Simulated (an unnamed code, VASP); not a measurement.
# ScB4: VASP beside the unnamed code

```
Sc B
1.0
     3.12541    0.00000    0.00000
    -1.56270    2.70668    0.00000
     0.00000    0.00000   18.00000
Sc B
1 4
Direct
  0.00000 0.00000 0.50000
  0.33333 0.66667 0.41038
  0.66667 0.33333 0.41038
  0.33333 0.66667 0.58962
  0.66667 0.33333 0.58962
```

Change from the starting cell: species swapped into a sheet of the MB2-sandwich type.

Alike in both runs: task single point; functional PBE; k mesh 6 × 6 × 1; occupations gaussian, width 0.1 eV; no spin polarisation.

```csv
,VASP,unnamed code
version,VASP 6.6.1,unnamed code
potentials or method,"VASP PAW PBE potentials, release 64 (Sc_sv, B), cutoff 520 eV","scalar-relativistic, plane waves, PAW"
valence electrons in the cell,23,23
```

The unnamed code gave:

| Quantity | Value |
| --- | --- |
| gap on the k mesh at the Fermi level (eV) | none |
| rms of the force components (eV/Å) | 0.106 |

Problem. Which values does VASP return?

Solution. gap on the k mesh at the Fermi level (eV): none; rms of the force components (eV/Å): 0.119.

Atom by atom the forces differ by 0.013 eV/Å (rms over components). A gap of «none» marks a metal or a gap that the smearing closes. The unnamed code's warnings: slab cell height set.

The k mesh is coarse, so the values compare programs but aren't converged.

Run times:

- unnamed code: 2.6 s of wall time on 1 thread of an Arm Neoverse V2, started by `dft run input.yaml --threads 1 --pin off --max-ram 2048MiB --backend cpu --events-out ev --progress --plain --runs-dir out`.

Each time is that of a single run on a host shared with other jobs, which can slow it. A time includes anything else that the run computed. The unnamed code was a development build. These times show the scale of the cost.
